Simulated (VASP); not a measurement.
# SiW (F-43m) in VASP: further runs

Runs on SiW. Level: PBE. Tasks: single point.

Program: VASP 6.6.1. These are calculated values, not measurements. Logs are shortened: lines on timing, memory, paths and dates and some standing lists are left out, and cuts for length are marked.

## 1. The cell of the first run

It takes space group F-43m (No. 216, cubic). The conventional cell has a = 5.251 Å, b = 5.251 Å, c = 5.251 Å, α = 90.00°, β = 90.00°, γ = 90.00°. Within 3.0 Å of W (site symmetry -43m) lie 4 Si at 2.27 Å. Si (site symmetry -43m) has 4 W at 2.27 Å within 3.0 Å.

## 2. Single point, PBE, collinear spin

INCAR reads:

```
PREC = Accurate
ENCUT = 500
EDIFF = 1E-6
ISMEAR = 0
SIGMA = 0.1
LREAL = F
LASPH = T
NELM = 200
ALGO = Normal
ISIF = 2
LWAVE = F
LCHARG = F
ISPIN = 2
MAGMOM = 1 0
LORBIT = 11
LMAXMIX = 4
GGA = PE
NBANDS = 20
GGA_COMPAT = F
```

KPOINTS reads:

```
Automatic mesh
0
Gamma
  6 6 6
```

POSCAR reads:

```
SiW
1.0
    0.0000000000      2.6254380617      2.6254380617
    2.6254380617      0.0000000000      2.6254380617
    2.6254380617      2.6254380617      0.0000000000
W Si
1 1
Direct
    0.0000000000      0.0000000000      0.0000000000
    0.2500000000      0.2500000000      0.2500000000
```

Potentials or basis: VASP PAW PBE potentials, release 64 (W_sv, Si).

Launch:

```console
cat potpaw_PBE.64/W_sv/POTCAR potpaw_PBE.64/Si/POTCAR > POTCAR
mpirun -np 1 vasp_std > vasp.out
```

OUTCAR:

```text
PREC = Accurate
   ENCUT = 500
   EDIFF = 1E-6
   ISMEAR = 0
   LREAL = F
   LASPH = T
   NELM = 200
   ISIF = 2
   ISPIN = 2
   LORBIT = 11
   GGA = PE

 ion  position               nearest neighbor table
   1  0.000  0.000  0.000-   2 2.27   2 2.27   2 2.27   2 2.27
   2  0.250  0.250  0.250-   1 2.27   1 2.27   1 2.27   1 2.27

  LATTYP: Found a face centered cubic cell.
 ALAT       =     5.2508761234

  Lattice vectors:

 A1 = (   0.0000000000,   2.6254380617,   2.6254380617)
 A2 = (   2.6254380617,   0.0000000000,   2.6254380617)
 A3 = (   2.6254380617,   2.6254380617,   0.0000000000)

Analysis of symmetry for initial positions (statically):
=====================================================================
 Subroutine PRICEL returns:
 Original cell was already a primitive cell.

 Routine SETGRP: Setting up the symmetry group for a
 face centered cubic supercell.

 Subroutine GETGRP returns: Found 24 space group operations
 (whereof 24 operations were pure point group operations)
 out of a pool of 48 trial point group operations.

The static configuration has the point symmetry T_d .

Analysis of symmetry for dynamics (positions and initial velocities):
=====================================================================
 Subroutine PRICEL returns:
 Original cell was already a primitive cell.

 Routine SETGRP: Setting up the symmetry group for a
 face centered cubic supercell.

 Subroutine GETGRP returns: Found 24 space group operations
 (whereof 24 operations were pure point group operations)
 out of a pool of 48 trial point group operations.

The dynamic configuration has the point symmetry T_d .

Analysis of structural, dynamic, and magnetic symmetry:
=====================================================================
 Subroutine PRICEL returns:
 Original cell was already a primitive cell.

 Routine SETGRP: Setting up the symmetry group for a
 face centered cubic supercell.

 Subroutine GETGRP returns: Found 24 space group operations
 (whereof 24 operations were pure point group operations)
 out of a pool of 48 trial point group operations.

The overall configuration has the point symmetry T_d .

 Subroutine INISYM returns: Found 24 space group operations
 (whereof 24 operations are pure point group operations),
 and found     1 'primitive' translations

----------------------------------------------------------------------------------------

                                     Primitive cell

  volume of cell :      36.1939

  direct lattice vectors                    reciprocal lattice vectors
     0.000000000  2.625438062  2.625438062    -0.190444409  0.190444409  0.190444409
     2.625438062  0.000000000  2.625438062     0.190444409 -0.190444409  0.190444409
     2.625438062  2.625438062  0.000000000     0.190444409  0.190444409 -0.190444409

  length of vectors
     3.712930114  3.712930114  3.712930114     0.329859392  0.329859392  0.329859392

  position of ions in fractional coordinates (direct lattice)
     0.000000000  0.000000000  0.000000000
     0.250000000  0.250000000  0.250000000

  ion indices of the primitive-cell ions
   primitive index   ion index
                 1           1
                 2           2

----------------------------------------------------------------------------------------

 KPOINTS: Automatic mesh

Automatic generation of k-mesh.
 Grid dimensions read from file:
 generate k-points for:    6    6    6

 Generating k-lattice:

  Cartesian coordinates                     Fractional coordinates (reciprocal lattice)
    -0.031740735  0.031740735  0.031740735     0.166666667  0.000000000  0.000000000
     0.031740735 -0.031740735  0.031740735     0.000000000  0.166666667  0.000000000
     0.031740735  0.031740735 -0.031740735     0.000000000  0.000000000  0.166666667

  Length of vectors
     0.054976565  0.054976565  0.054976565

  Shift w.r.t. Gamma in fractional coordinates (k-lattice)
     0.000000000  0.000000000  0.000000000

 Subroutine IBZKPT returns following result:
 ===========================================

 Found     16 irreducible k-points:

 Following reciprocal coordinates:
            Coordinates               Weight
  0.000000  0.000000  0.000000      1.000000
  0.166667  0.000000  0.000000      8.000000
  0.333333  0.000000  0.000000      8.000000
  0.500000  0.000000  0.000000      4.000000
  0.166667  0.166667  0.000000      6.000000
  0.333333  0.166667  0.000000     24.000000
[... 8 lines left out ...]
 -0.333333  0.333333  0.166667     24.000000
 -0.333333  0.500000  0.166667     12.000000
   k-points           NKPTS =     16   k-points in BZ     NKDIM =     16   number of bands    NBANDS=     20
   number of dos      NEDOS =    301   number of ions     NIONS =      2
   total plane-waves  NPLWV =  21952
   dimension x,y,z NGX =    28 NGY =   28 NGZ =   28
   dimension x,y,z NGXF=    56 NGYF=   56 NGZF=   56
   ions per type =               1   1
   NGX,Y,Z   is equivalent  to a cutoff of  12.54, 12.54, 12.54 a.u.
   NGXF,Y,Z  is equivalent  to a cutoff of  25.07, 25.07, 25.07 a.u.
 SYSTEM =  unknown system
   PREC   = accura    normal or accurate (medium, high low for compatibility)
   ISTART =      0    job   : 0-new  1-cont  2-samecut
   ICHARG =      2    charge: 1-file 2-atom 10-const
   ISPIN  =      2    spin polarized calculation?
   LNONCOLLINEAR =      F non collinear calculations
   LSORBIT =      F    spin-orbit coupling
   LASPH  =      T    aspherical Exc in radial PAW
   ENCUT  =  500.0 eV  36.75 Ry    6.06 a.u.   6.77  6.77  6.77*2*pi/ulx,y,z
   NELM   =    200;   NELMIN=  2; NELMDL= -5     # of ELM steps
   EDIFF  = 0.1E-05   stopping-criterion for ELM
   LREAL  =      F    real-space projection
   EDIFFG = 0.1E-04   stopping-criterion for IOM
   NSW    =      0    number of steps for IOM
   IBRION =     -1    ionic relax: 0-MD 1-quasi-New 2-CG
   NFREE  =      0    steps in history (QN), initial steepest desc. (CG)
   ISIF   =      2    stress and relaxation
   ISYM   =      2    0-nonsym 1-usesym 2-fastsym
   POTIM  = 0.5000    time-step for ionic-motion
   TEBEG  =    0.0;   TEEND  =   0.0 temperature during run
   PSTRESS=    0.0 pullay stress
   NELECT =      18.0000    total number of electrons
   NUPDOWN=      -1.0000    fix difference up-down
   EMIN   =  10.00;   EMAX   =-10.00  energy-range for DOS
   EFERMI =   0.00;   METHOD = LEGACY
   ISMEAR =     0;   SIGMA  =   0.10  broadening in eV -4-tet -1-fermi 0-gaus
   EFERMI_NEDOS =   21; number of points for ismear=-14 and -15
   IALGO  =     38    algorithm
   IMIX   =      4    mixing-type and parameters
     AMIX     =   0.40;   BMIX     =  1.00
     AMIX_MAG =   1.60;   BMIX_MAG =  1.00
  volume/ion in A,a.u.               =      18.10       122.12
  Fermi-wavevector in a.u.,A,eV,Ry     =   1.297042  2.451053 22.889310  1.682317
  Thomas-Fermi vector in A             =   2.428459
   LORBIT       =     11    0 simple, 1 ext, 2 COOP (PROOUT), +10 PAW based schemes
   GGA     = PE    functional components
   LHFCALC =     F    Hartree Fock is set to
   AEXX    =    0.0000 exact exchange contribution
   IVDW    =     0    specifies the selected vdW correction
   LEPSILON=     F    determine dielectric tensor
   LRPA    =     F    only Hartree local field effects (RPA)
 spin polarized calculation
 Gauss-broadening in eV      SIGMA  =   0.10
  energy-cutoff  :      500.00
  volume of cell :       36.19
 maximum number of plane-waves:       941
   NGX = 13   NGY = 13   NGZ = 13

 number of electron      17.9999998 magnetization      -0.0167104

 number of electron      17.9999998 magnetization       0.0000263

 Free energy of the ion-electron system (eV)
  ---------------------------------------------------
  ext. energy  EPLUGINS =         0.00000000
  ---------------------------------------------------
  free energy    TOTEN  =       -14.85955462 eV

  energy without entropy =      -14.84693886  energy(sigma->0) =      -14.85324674

 E-fermi :   7.4616     XC(G=0): -11.2358

 val. band max:        7.3958226936   @ k =  -0.3333   0.3333   0.0000
 cond. band min:       7.4711796215   @ k =   0.5000   0.1667   0.0000
 fundamental gap:      0.0753569279
 Fermi energy:         7.4615933354

 spin component 1

 k-point     1 :       0.0000    0.0000    0.0000
  band No.  band energies     occupation
      1     -66.0671      1.00000
      2     -30.3821      1.00000
      3     -30.3821      1.00000
      4     -30.3821      1.00000
      5      -2.8654      1.00000
      6       4.3232      1.00000
[... 12 lines left out ...]
     19      23.5174      0.00000
     20      23.5174      0.00000
[... 323 lines left out ...]
 k-point    16 :      -0.3333    0.5000    0.1667
  band No.  band energies     occupation
      1     -66.0635      1.00000
      2     -30.4552      1.00000
      3     -30.4266      1.00000
      4     -30.4149      1.00000
      5       0.4133      1.00000
      6       2.9883      1.00000
[... 12 lines left out ...]
     19      24.5781      0.00000
     20      25.1290      0.00000
 Fermi energy:         7.4615933354

 spin component 2

 k-point     1 :       0.0000    0.0000    0.0000
  band No.  band energies     occupation
      1     -66.0670      1.00000
      2     -30.3821      1.00000
      3     -30.3820      1.00000
      4     -30.3820      1.00000
      5      -2.8654      1.00000
      6       4.3232      1.00000
[... 12 lines left out ...]
     19      23.5175      0.00000
     20      23.5175      0.00000
[... 323 lines left out ...]
 k-point    16 :      -0.3333    0.5000    0.1667
  band No.  band energies     occupation
      1     -66.0635      1.00000
      2     -30.4552      1.00000
      3     -30.4266      1.00000
      4     -30.4148      1.00000
      5       0.4133      1.00000
      6       2.9883      1.00000
[... 12 lines left out ...]
     19      24.5781      0.00000
     20      25.1290      0.00000

------------------------ aborting loop because EDIFF is reached ----------------------------------------

  FORCE on cell =-STRESS in cart. coord.  units (eV):
  Direction    XX          YY          ZZ          XY          YZ          ZX
  --------------------------------------------------------------------------------------
  -------------------------------------------------------------------------------------
  Total        6.5982119      6.5982119      6.5982119      0.0000000     -0.0000000     -0.0000000
  in kB      292.0797940    292.0797940    292.0797940      0.0000000     -0.0000000     -0.0000000
  external PRESSURE =     292.0797940 kB  Pullay stress =       0.0000000 kB

 VOLUME and BASIS-vectors are now :
 -----------------------------------------------------------------------------
  energy-cutoff  :      500.00
  volume of cell :       36.19
      direct lattice vectors                 reciprocal lattice vectors
     0.000000000  2.625438062  2.625438062    -0.190444409  0.190444409  0.190444409
     2.625438062  0.000000000  2.625438062     0.190444409 -0.190444409  0.190444409
     2.625438062  2.625438062  0.000000000     0.190444409  0.190444409 -0.190444409

 POSITION                                       TOTAL-FORCE (eV/Angst)
 -----------------------------------------------------------------------------------
      0.00000      0.00000      0.00000         0.000000      0.000000      0.000000
      1.31272      1.31272      1.31272        -0.000000     -0.000000     -0.000000
 -----------------------------------------------------------------------------------
    total drift:                               -0.000001     -0.000001     -0.000000

  FREE ENERGIE OF THE ION-ELECTRON SYSTEM (eV)
  ---------------------------------------------------
  free  energy   TOTEN  =       -14.8595546235 eV

  energy  without entropy=      -14.8469388631  energy(sigma->0) =      -14.85324674

 total charge

# of ion       s       p       d       tot
------------------------------------------
    1        2.394   6.222   3.656  12.273
    2        0.836   1.130   0.000   1.966
--------------------------------------------------
tot          3.231   7.352   3.656  14.239

 magnetization (x)

# of ion       s       p       d       tot
------------------------------------------
    1        0.000   0.000   0.000   0.000
    2        0.000   0.000   0.000   0.000
--------------------------------------------------
tot          0.000   0.000   0.000   0.000
```

It took 28 s on 1 thread of Intel Xeon 8481C, shared host; peak memory 0.18 GiB.

What came out:

```yaml
Free_energy: -14.8596 eV
Pressure: 29.2 GPa
Band_gap_on_the_k_mesh: zero (filled and empty bands overlap)
Net_moment: 0.00 μB per cell
Valence_electrons_inside_the_program's_atomic_spheres: W 12.27; Si 1.97
```

Caveat: the cell stands under pressure; spin-orbit coupling is left out, which moves the levels of the heavy elements.

## 3. Single point, PBE, collinear spin

This run uses another cell than the first one, of 21.73 Å³/atom.

INCAR reads:

```
PREC = Accurate ; ENCUT = 500
EDIFF = 1E-6 ; ISMEAR = 0
SIGMA = 0.1 ; LREAL = F
LASPH = T ; NELM = 200
ALGO = Normal ; ISIF = 2
LWAVE = F ; LCHARG = T
ISPIN = 2 ; MAGMOM = 2.5 0
LORBIT = 11 ; LMAXMIX = 4
GGA = PE ; LELF = T
LVHAR = T ; NBANDS = 20
GGA_COMPAT = F
```

KPOINTS reads:

```
regular mesh
0
Gamma
  14 14 14
```

POSCAR reads:

```
SiW
1.0
    0.0000000000      2.7905894985      2.7905894985
    2.7905894985      0.0000000000      2.7905894985
    2.7905894985      2.7905894985      0.0000000000
W Si
1 1
Direct
    0.0000000000      0.0000000000      0.0000000000
    0.2500000000      0.2500000000      0.2500000000
```

Potentials or basis: VASP PAW PBE potentials, release 64 (W_sv, Si).

Launch:

```console
cat potpaw_PBE.64/W_sv/POTCAR potpaw_PBE.64/Si/POTCAR > POTCAR
mpirun -np 1 vasp_std > vasp.out
```

Run time: 2.6 min. Hardware: 1 thread of Intel Xeon 8481C, shared host; peak memory 0.28 GiB.

Results (log left out):

```
Free energy                                           : -15.4534 eV
Pressure                                              : 0.0 GPa
Band gap on the k mesh                                : zero (filled and empty bands overlap)
Net moment                                            : 0.00 μB per cell
Valence electrons inside the program's atomic spheres : W 11.96; Si 1.80
```

Levels at points of the mesh, in eV from the Fermi level:
Spin up:
```csv
k point,band 6,band 7,band 8,band 9,band 10,band 11,band 12,band 13
"(0.00, 0.00, 0.00)",-2.67,-2.67,-2.67,-0.06,-0.06,5.38,7.13,7.13
"(0.50, 0.00, 0.00)",-3.62,-2.28,-2.28,0.44,0.44,0.54,4.51,4.51
"(0.50, 0.50, 0.00)",-4.42,-1.07,-0.86,-0.86,0.36,0.96,1.92,1.92
```
Spin down:
| k point | band 7 | band 8 | band 9 | band 10 | band 11 | band 12 |
| --- | --- | --- | --- | --- | --- | --- |
| (0.00, 0.00, 0.00) | -2.67 | -2.67 | -0.06 | -0.06 | 5.38 | 7.13 |
| (0.50, 0.00, 0.00) | -2.28 | -2.28 | 0.44 | 0.44 | 0.54 | 4.51 |
| (0.50, 0.50, 0.00) | -1.07 | -0.86 | -0.86 | 0.36 | 0.96 | 1.92 |

Caveat: spin-orbit coupling is left out, which moves the levels of the heavy elements.

The gap in the log of VASP goes by the Fermi energy; the results here count the filled bands.